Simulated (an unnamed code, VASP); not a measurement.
InSe: VASP beside the unnamed code

File INCAR:

```
SYSTEM = InSe
PREC = Accurate ; ENCUT = 520
EDIFF = 1E-6 ; ISMEAR = 0
SIGMA = 0.05 ; LREAL = .False.
LASPH = .True. ; NELM = 100
ALGO = Normal ; ISIF = 2
LWAVE = .False. ; LCHARG = .False.
GGA = PE ; NBANDS = 27
```

Contents of KPOINTS:

```
Automatic mesh
0
Gamma
  8 8 6
  0 0 0
```

The input POSCAR:

```
InSe
1.0
    5.7418854575     -2.0623790766     -0.1306417848
    5.7418854575      2.0623790766     -0.1306417848
   -1.6623467844      0.0000000000      5.4603689881
In Se
2 2
Direct
    0.8821054137      0.8821054137      0.0235225039
    0.1178945863      0.1178945863      0.9764774961
    0.6564181140      0.6564181140      0.7001519050
    0.3435818860      0.3435818860      0.2998480950
```

Input for the unnamed code:

```yaml
crystal:
  lattice:
    - [5.7418854575, -2.0623790766, -0.1306417848]
    - [5.7418854575, 2.0623790766, -0.1306417848]
    - [-1.6623467844, 0.0, 5.4603689881]
  atoms:
    - { symbol: In, position: [0.8821054137, 0.8821054137, 0.0235225039] }
    - { symbol: In, position: [0.1178945863, 0.1178945863, 0.9764774961] }
    - { symbol: Se, position: [0.656418114, 0.656418114, 0.700151905] }
    - { symbol: Se, position: [0.343581886, 0.343581886, 0.299848095] }
basis:
  ecutwfc: 420
kpoints:
  mp_grid: { grid: [8, 8, 6] }
hamiltonian:
  xc: pbe
  pseudopotentials: { kind: paw, paw: { folder: soft_1 } }
scf:
  occupations: { method: gaussian, width: 0.05 }
output:
  forces: true
  stress: true
  eigenvalues: true
```

Change from the starting cell: mode 4 frozen in at -0.162 Å and mode 10 at +0.000 Å (largest displacements).

Alike in both runs: task single point; functional PBE; k mesh 8 × 8 × 6; occupations gaussian, width 0.05 eV; no spin polarisation.

```csv
,VASP,unnamed code
version,VASP 6.6.1,unnamed code
potentials or method,"VASP PAW PBE potentials, release 64 (In_d, Se)","scalar-relativistic, plane waves, PAW"
plane-wave cutoff (eV),520,420
valence electrons in the cell,38,58
```

The unnamed code gave:

* gap on the k mesh at the Fermi level (eV): 1.09
* least direct gap on the mesh (eV): 1.22
* pressure (GPa): 0.4
* traceless stress, the component that is largest in VASP (GPa): 0.43
* rms of the force components (eV/Å): 0.115

Problem. Estimate VASP's values.

Solution. gap on the k mesh at the Fermi level (eV): 1.09; least direct gap on the mesh (eV): 1.22; pressure (GPa): 0.5; traceless stress, the component that is largest in VASP (GPa): 0.42; rms of the force components (eV/Å): 0.115.

Atom by atom the forces differ by 0.008 eV/Å (rms over components). VASP's potentials hold 38 valence electrons a cell and the unnamed code's 58, so a difference there can come from the potentials and not from the codes.

Run times:

- unnamed code: 26 s of wall time on 2 threads of an Arm Neoverse N1, started by `dft run input.yaml --threads 2 --pin off --max-ram 4096MiB --backend cpu --events-out ev --progress --plain --runs-dir out`.

Each time is that of a single run on a host shared with other jobs, which can slow it. A time includes anything else that the run computed. The unnamed code was a development build. These times show the scale of the cost.
